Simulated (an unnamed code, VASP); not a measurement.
**MgSe: VASP beside the unnamed code**

```xyz
4
Lattice="4.2215 0.0000 0.0000 -2.1107 3.6559 0.0000 0.0000 0.0000 6.6122" Properties=species:S:1:pos:R:3 pbc="T T T"
Mg    2.1107    1.2186    3.2949
Mg    0.0000    2.4373    6.6011
Se    2.1107    1.2186    5.7968
Se    0.0000    2.4373    2.4907
```

Change from the starting cell: zz strain of -3 %, PAW files.

Alike in both runs: task electric field gradients; functional PBE; k mesh 7 × 7 × 4; occupations fermi-dirac, width 0.01 eV; no spin polarisation.

|  | VASP | unnamed code |
| --- | --- | --- |
| version | VASP 6.6.1 | unnamed code |
| potentials or method | VASP PAW PBE potentials, release 64 (Mg, Se) | PAW with the unnamed code's default frozen-core files, scalar-relativistic |
| plane-wave cutoff (eV) | 520 | 420 |
| valence electrons in the cell | 16 | 52 |

```tsv
	VASP	unnamed code	unnamed code less VASP
gap on the k mesh at the Fermi level (eV)	2.74	2.75	+0.007
pressure (GPa)	2.7	2.8	+0.04
traceless stress, the component that is largest in VASP (GPa)	1.97	1.96	-0.017
rms of the force components (eV/Å)	0.162	0.162	-0.0002
size of Vzz on the site where it differs most (V/Å²)	15.9	15.4	-0.54
```

Atom by atom the forces differ by 0.000 eV/Å (rms over components). VASP's potentials hold 16 valence electrons a cell and the unnamed code's 52, so a difference there can come from the potentials and not from the codes.

Run times:

- unnamed code: 11 s of wall time on 1 thread of an Arm Neoverse V1, started by `dft run input.yaml --threads 1 --pin off --max-ram 6144MiB --backend cpu --events-out ev --progress --plain --runs-dir out`.

Each run was timed once on a shared host, so it is rough. A time includes anything else that the run computed. The unnamed code was a development build. These times show the scale of the cost.
